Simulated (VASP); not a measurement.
Here is a VASP 6.6.1 calculation.

Contents of INCAR:

```
SYSTEM = Ti
PREC = Accurate ; ENCUT = 400
EDIFF = 1E-8 ; ISMEAR = -1
SIGMA = 0.05 ; LREAL = .FALSE.
LASPH = .TRUE. ; NELM = 120
ALGO = Normal ; ISIF = 2
LWAVE = .FALSE. ; LCHARG = .FALSE.
LEFG = .TRUE. ; NBANDS = 12
GGA_COMPAT = .FALSE.
```

The input KPOINTS:

```
regular mesh
0
G
  14 14 14
  0 0 0
```

Contents of POSCAR:

```
Ti
1.0
    0.0000000000      1.9894000000      2.0300000000
    1.9894000000      0.0000000000      2.0300000000
    1.9894000000      1.9894000000      0.0000000000
Ti
1
Direct
    0.0000000000      0.0000000000      0.0000000000
```

Potentials or basis: VASP PAW LDA potentials, release 64 (Ti_sv).

Launch:

```sh
$ cat potpaw_LDA.64/Ti_sv/POTCAR > POTCAR
$ mpirun -np 1 vasp_std > vasp.out
```

Task: Predict the pressure.

Result: -1.3 GPa.

Task: Estimate the band gap on the k mesh.

Result: Zero (bands 6 and 7 overlap by 1.28 eV).

Electric field gradients, principal values (V/Å²):
```csv
atom,least,middle,greatest (by size)
1 Ti,1.319,1.323,-2.643
```

Caveat: the cell differs from its parent crystal (equal xx and yy strain of -2 %); without QUAD_EFG the Cq values of the log hold for a quadrupole moment of 1 mb, not for the nuclei.

The VASP run behind this took 22 s of wall time on one MPI rank of Intel Xeon 8481C. The host was shared, so the time is rough.
